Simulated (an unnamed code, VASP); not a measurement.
# Two plane-wave programs on BiPO

```
Bi P O
1.0
     3.18995    0.00000    0.00000
    -1.59498    2.76258    0.00000
     0.00000    0.00000    5.59036
Bi P O
1 1 1
Cartesian
  1.5950 0.9209 3.6647
  0.0000 0.0000 0.0000
  0.0000 1.8417 2.3508
```

Alike in both runs: task single point; functional PBE; dispersion D3(BJ); k mesh 6 × 6 × 4; occupations gaussian, width 0.1 eV; no spin polarisation.

```csv
,VASP,unnamed code
version,VASP 6.6.1,unnamed code
potentials or method,"VASP PAW PBE potentials, release 64 (Bi_d, P, O), cutoff 520 eV","scalar-relativistic, plane waves, PAW"
valence electrons in the cell,26,26
```

VASP gave:

| Item | Value |
| --- | --- |
| gap on the k mesh at the Fermi level (eV) | none |
| pressure (GPa) | 19.6 |
| traceless stress, the component that is largest in VASP (GPa) | -5.32 |
| rms of the force components (eV/Å) | 0.812 |

Problem. Estimate the unnamed code's values.

Solution. gap on the k mesh at the Fermi level (eV): none; pressure (GPa): 19.5; traceless stress, the component that is largest in VASP (GPa): -5.30; rms of the force components (eV/Å): 0.820.

Atom by atom the forces differ by 0.028 eV/Å (rms over components). A gap of «none» marks a metal or a gap that the smearing closes.

The k mesh is coarse, so the values compare programs but aren't converged. Spin-orbit coupling is off throughout.

Cost of the runs:

|  | VASP | unnamed code |
| --- | --- | --- |
| wall time | not given | 1.1 s |
| run on | 1 core | 1 thread |
| processor | AMD EPYC 9R45 (Zen 5) | Intel Xeon 6975P-C (Granite Rapids) |
| launch command | `mpirun -np 1 vasp_std > vasp.out` | `dft run input.yaml --threads 1 --pin off --max-ram 2048MiB --backend cpu --events-out ev --progress --plain --runs-dir out` |

Each time is that of a single run on a shared host, so it is rough. A run may also have computed things that aren't shown. The unnamed code was a development build. These times show the scale of the cost.
